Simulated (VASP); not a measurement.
# Cu2O (Pn-3m) in VASP: single point with PBEsol

Aim: the single point of Cu2O with PBEsol.

Everything below comes from runs of VASP 6.6.1. Logs are shortened: lines on timing, memory, paths and dates and some standing lists are left out, and cuts for length are marked.

### 1 The cell of the first run

The structure is cubic, space group Pn-3m (No. 224). Conventional cell: a = 4.182 Å, b = 4.182 Å, c = 4.182 Å, α = 90.00°, β = 90.00°, γ = 90.00°. Within 2.4 Å of Cu (site symmetry -3m) lie 2 O at 1.81 Å. O (site symmetry -43m) has 4 Cu at 1.81 Å within 2.4 Å.

### 2 Single point, PBEsol

INCAR

```
PREC     = Accurate       # precision mode
ENCUT    = 820            # plane-wave cutoff, eV
EDIFF    = 1E-6           # SCF threshold, eV
ISMEAR   = 0              # smearing method
SIGMA    = 0.02           # smearing width, eV
LREAL    = F              # projectors in reciprocal space
LASPH    = T              # aspherical terms in the spheres
NELM     = 120            # most SCF steps
ALGO     = Normal         # electronic algorithm
ISIF     = 2              # what is computed and relaxed
LWAVE    = F              # write WAVECAR
LCHARG   = F              # write CHGCAR
GGA      = PS             # functional
NBANDS   = 53             # bands
GGA_COMPAT= F
```

KPOINTS

```
Automatic mesh
0
Gamma
  8 8 8
```

POSCAR

```
Cu2O
1.0
    4.1816697610      0.0000000000      0.0000000000
    0.0000000000      4.1816697610      0.0000000000
    0.0000000000      0.0000000000      4.1816697610
Cu O
4 2
Direct
    0.2500000000      0.2500000000      0.2500000000
    0.2500000000      0.7500000000      0.7500000000
    0.7500000000      0.7500000000      0.2500000000
    0.7500000000      0.2500000000      0.7500000000
    0.0000000000      0.0000000000      0.0000000000
    0.5000000000      0.5000000000      0.5000000000
```

Potentials or basis: VASP PAW PBE potentials, release 64 (Cu_sv_GW, O).

The run is started by

```sh
$ cat potpaw_PBE.64/Cu_sv_GW/POTCAR potpaw_PBE.64/O/POTCAR > POTCAR
$ mpirun -np 1 vasp_std > vasp.out
```

OUTCAR:

```text
PREC = Accurate
   ENCUT = 820
   EDIFF = 1E-6
   ISMEAR = 0
   LREAL = F
   LASPH = T
   NELM = 120
   ISIF = 2
   GGA = PS

 ion  position               nearest neighbor table
   1  0.250  0.250  0.250-   5 1.81   6 1.81
   2  0.250  0.750  0.750-   5 1.81   6 1.81
   3  0.750  0.750  0.250-   5 1.81   6 1.81
   4  0.750  0.250  0.750-   5 1.81   6 1.81
   5  0.000  0.000  0.000-   1 1.81   2 1.81   3 1.81   4 1.81
   6  0.500  0.500  0.500-   1 1.81   2 1.81   3 1.81   4 1.81

  LATTYP: Found a simple cubic cell.
 ALAT       =     4.1816697610

  Lattice vectors:

 A1 = (   4.1816697610,   0.0000000000,   0.0000000000)
 A2 = (   0.0000000000,   4.1816697610,   0.0000000000)
 A3 = (   0.0000000000,   0.0000000000,   4.1816697610)

Analysis of symmetry for initial positions (statically):
=====================================================================
 Subroutine PRICEL returns:
 Original cell was already a primitive cell.

 Routine SETGRP: Setting up the symmetry group for a
 simple cubic supercell.

 Subroutine GETGRP returns: Found 48 space group operations
 (whereof 24 operations were pure point group operations)
 out of a pool of 48 trial point group operations.

The static configuration has the point symmetry T_d .
 The point group associated with its full space group is O_h .

Analysis of symmetry for dynamics (positions and initial velocities):
=====================================================================
 Subroutine PRICEL returns:
 Original cell was already a primitive cell.

 Routine SETGRP: Setting up the symmetry group for a
 simple cubic supercell.

 Subroutine GETGRP returns: Found 48 space group operations
 (whereof 24 operations were pure point group operations)
 out of a pool of 48 trial point group operations.

The dynamic configuration has the point symmetry T_d .
 The point group associated with its full space group is O_h .

 Subroutine INISYM returns: Found 48 space group operations
 (whereof 24 operations are pure point group operations),
 and found     1 'primitive' translations

----------------------------------------------------------------------------------------

                                     Primitive cell

  volume of cell :      73.1222

  direct lattice vectors                    reciprocal lattice vectors
     4.181669761  0.000000000  0.000000000     0.239138922  0.000000000  0.000000000
[... 98 lines left out ...]
   IBRION =     -1    ionic relax: 0-MD 1-quasi-New 2-CG
   NFREE  =      0    steps in history (QN), initial steepest desc. (CG)
   ISIF   =      2    stress and relaxation
   ISYM   =      2    0-nonsym 1-usesym 2-fastsym
   POTIM  = 0.5000    time-step for ionic-motion
   TEBEG  =    0.0;   TEEND  =   0.0 temperature during run
   PSTRESS=    0.0 pullay stress
   NELECT =      88.0000    total number of electrons
   NUPDOWN=      -1.0000    fix difference up-down
   EMIN   =  10.00;   EMAX   =-10.00  energy-range for DOS
   EFERMI =   0.00;   METHOD = LEGACY
   ISMEAR =     0;   SIGMA  =   0.02  broadening in eV -4-tet -1-fermi 0-gaus
   EFERMI_NEDOS =   21; number of points for ismear=-14 and -15
   IALGO  =     38    algorithm
   IMIX   =      4    mixing-type and parameters
     AMIX     =   0.40;   BMIX     =  1.00
     AMIX_MAG =   1.60;   BMIX_MAG =  1.00
  volume/ion in A,a.u.               =      12.19        82.24
  Fermi-wavevector in a.u.,A,eV,Ry     =   1.741350  3.290674 41.256928  3.032299
  Thomas-Fermi vector in A             =   2.813824
   LORBIT       =      0    0 simple, 1 ext, 2 COOP (PROOUT), +10 PAW based schemes
   GGA     = PS    functional components
   LHFCALC =     F    Hartree Fock is set to
   AEXX    =    0.0000 exact exchange contribution
   IVDW    =     0    specifies the selected vdW correction
   LEPSILON=     F    determine dielectric tensor
   LRPA    =     F    only Hartree local field effects (RPA)
 non-spin polarized calculation
 Gauss-broadening in eV      SIGMA  =   0.02
  energy-cutoff  :      820.00
  volume of cell :       73.12
 maximum number of plane-waves:      3948
 NGX is ok and might be reduce to    40

 number of electron      87.9999955 magnetization

 Free energy of the ion-electron system (eV)
  ---------------------------------------------------
  ext. energy  EPLUGINS =         0.00000000
  ---------------------------------------------------
  free energy    TOTEN  =       -30.25647974 eV

  energy without entropy =      -30.25647974  energy(sigma->0) =      -30.25647974

 E-fermi :   5.5083     XC(G=0): -11.9970

 val. band max:        5.2607819355   @ k =   0.0000   0.0000   0.0000
 cond. band min:       5.8994170984   @ k =   0.0000   0.0000   0.0000
 fundamental gap:      0.6386351629
 Fermi energy:         5.5082984782

 k-point     1 :       0.0000    0.0000    0.0000
  band No.  band energies     occupation
      1    -106.6961      2.00000
      2    -106.6943      2.00000
      3    -106.6943      2.00000
      4    -106.6943      2.00000
      5     -64.4191      2.00000
      6     -64.4005      2.00000
[... 1333 lines left out ...]
     52      14.6751      0.00000
     53      16.1944      0.00000

 [... further k-points ...]

------------------------ aborting loop because EDIFF is reached ----------------------------------------

  FORCE on cell =-STRESS in cart. coord.  units (eV):
  Direction    XX          YY          ZZ          XY          YZ          ZX
  --------------------------------------------------------------------------------------
  -------------------------------------------------------------------------------------
  Total        1.4737039      1.4737039      1.4737039     -0.0000000      0.0000000      0.0000000
  in kB       32.2902655     32.2902655     32.2902655     -0.0000000      0.0000000      0.0000000
  external PRESSURE =      32.2902655 kB  Pullay stress =       0.0000000 kB

 VOLUME and BASIS-vectors are now :
 -----------------------------------------------------------------------------
  energy-cutoff  :      820.00
  volume of cell :       73.12
      direct lattice vectors                 reciprocal lattice vectors
     4.181669761  0.000000000  0.000000000     0.239138922  0.000000000  0.000000000
     0.000000000  4.181669761  0.000000000     0.000000000  0.239138922  0.000000000
     0.000000000  0.000000000  4.181669761     0.000000000  0.000000000  0.239138922

 POSITION                                       TOTAL-FORCE (eV/Angst)
 -----------------------------------------------------------------------------------
      1.04542      1.04542      1.04542        -0.000000     -0.000000     -0.000000
      1.04542      3.13625      3.13625         0.000000      0.000000      0.000000
      3.13625      3.13625      1.04542        -0.000000      0.000000     -0.000000
      3.13625      1.04542      3.13625        -0.000000     -0.000000     -0.000000
      0.00000      0.00000      0.00000         0.000000      0.000000      0.000000
      2.09083      2.09083      2.09083         0.000000      0.000000      0.000000
 -----------------------------------------------------------------------------------
    total drift:                                0.000000      0.000000     -0.000000

  FREE ENERGIE OF THE ION-ELECTRON SYSTEM (eV)
  ---------------------------------------------------
  free  energy   TOTEN  =       -30.2564797448 eV

  energy  without entropy=      -30.2564797448  energy(sigma->0) =      -30.25647974
```

OSZICAR:

```text
N       E                     dE             d eps       ncg     rms          rms(c)
DAV:   1     0.295948109790E+04    0.29595E+04   -0.60856E+04  5090   0.671E+03
DAV:   2     0.610170728395E+03   -0.23493E+04   -0.22817E+04  4690   0.155E+03
DAV:   3     0.326347605710E+02   -0.57754E+03   -0.54500E+03  6914   0.113E+03
DAV:   4    -0.307240382909E+02   -0.63359E+02   -0.59859E+02  7208   0.466E+02
DAV:   5    -0.362594747425E+02   -0.55354E+01   -0.54023E+01  7276   0.142E+02    0.195E+01
DAV:   6    -0.349400098057E+02    0.13195E+01   -0.71817E+01  6212   0.326E+02    0.162E+01
DAV:   7    -0.301542739659E+02    0.47857E+01   -0.22898E+01  5964   0.235E+02    0.468E+00
DAV:   8    -0.302825355066E+02   -0.12826E+00   -0.19508E+00  7012   0.231E+01    0.255E+00
DAV:   9    -0.302573866092E+02    0.25149E-01   -0.82050E-02  6636   0.707E+00    0.341E-01
DAV:  10    -0.302570831011E+02    0.30351E-03   -0.14910E-02  6260   0.288E+00    0.242E-01
DAV:  11    -0.302565101348E+02    0.57297E-03   -0.29092E-03  7012   0.173E+00    0.581E-02
DAV:  12    -0.302564962450E+02    0.13890E-04   -0.57318E-04  7036   0.533E-01    0.430E-02
DAV:  13    -0.302564797418E+02    0.16503E-04   -0.52680E-05  6100   0.280E-01    0.132E-02
DAV:  14    -0.302564797448E+02   -0.30450E-08   -0.89351E-06  4444   0.101E-01
   1 F= -.30256480E+02 E0= -.30256480E+02  d E =-.201042E-70
```

stdout:

```text
POSCAR found type information on POSCAR CuO
 POSCAR found :  2 types and       6 ions
 scaLAPACK will be used
 -----------------------------------------------------------------------------
|                                                                             |
|                                                                             |
|     You enforced a specific xc type in the INCAR file but a different       |
|     I HOPE YOU KNOW WHAT YOU ARE DOING!                                     |
|                                                                             |
 -----------------------------------------------------------------------------

 LDA part: xc-table for (Slater+PW92), standard interpolation
 POSCAR, INCAR and KPOINTS ok, starting setup
 FFT: planning ... GRIDC
 FFT: planning ... GRID_SOFT
 FFT: planning ... GRID
 WAVECAR not read
 entering main loop
```

Wall time 6.8 min (1 thread of AMD EPYC 7R13 (Zen 3), shared host); peak memory 0.35 GiB.

What came out:

| Quantity | Value |
| --- | --- |
| Free energy | -30.2565 eV |
| Pressure | 3.2 GPa |
| Band gap on the k mesh | 0.64 eV |

Caveat: the cell stands under pressure; semilocal functionals underestimate gaps, and a narrow one can read as zero; the PAW data sets were made with another functional, which shifts forces and pressure a little.
